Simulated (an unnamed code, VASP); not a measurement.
# SiGe: VASP beside the unnamed code

```
Si Ge
1.0
     3.92065    0.00000    0.00000
    -1.96033    3.39538    0.00000
     0.00000    0.00000   18.67602
Si Ge
2 2
Direct
  0.33333 0.66667 0.27244
  0.00000 0.00000 0.52881
  0.66667 0.33333 0.24095
  0.33333 0.66667 0.49732
```

Alike in both runs: task single point; functional PBE; dispersion D3(BJ); k mesh 9 × 9 × 1; occupations gaussian, width 0.1 eV; no spin polarisation.

|  | VASP | unnamed code |
| --- | --- | --- |
| version | VASP 6.6.1 | unnamed code |
| potentials or method | VASP PAW PBE potentials, release 64 (Si, Ge_d), cutoff 410 eV | scalar-relativistic, plane waves, PAW |
| valence electrons in the cell | 36 | 36 |

The unnamed code gave:

* gap on the k mesh at the Fermi level (eV): 0.02
* least direct gap on the mesh (eV): 0.02
* rms of the force components (eV/Å): 0.075

Task: What did VASP give for the same quantities?

Result: gap on the k mesh at the Fermi level (eV): 0.02; least direct gap on the mesh (eV): 0.02; rms of the force components (eV/Å): 0.073.

How long it took:

|  | VASP | unnamed code |
| --- | --- | --- |
| wall time | not given | 9.4 s |
| run on | 1 core | 1 thread |
| processor | Intel Xeon 6975P-C (Granite Rapids) | Arm Neoverse N1 |
| launch command | `mpirun -np 1 vasp_std > vasp.out` | `dft run input.yaml --threads 1 --pin off --max-ram 3072MiB --backend cpu --events-out ev --progress --plain --runs-dir out` |

Each run was timed once on a host shared with other jobs, which can slow it. A time includes anything else that the run computed. The unnamed code was a development build. These times show the scale of the cost.
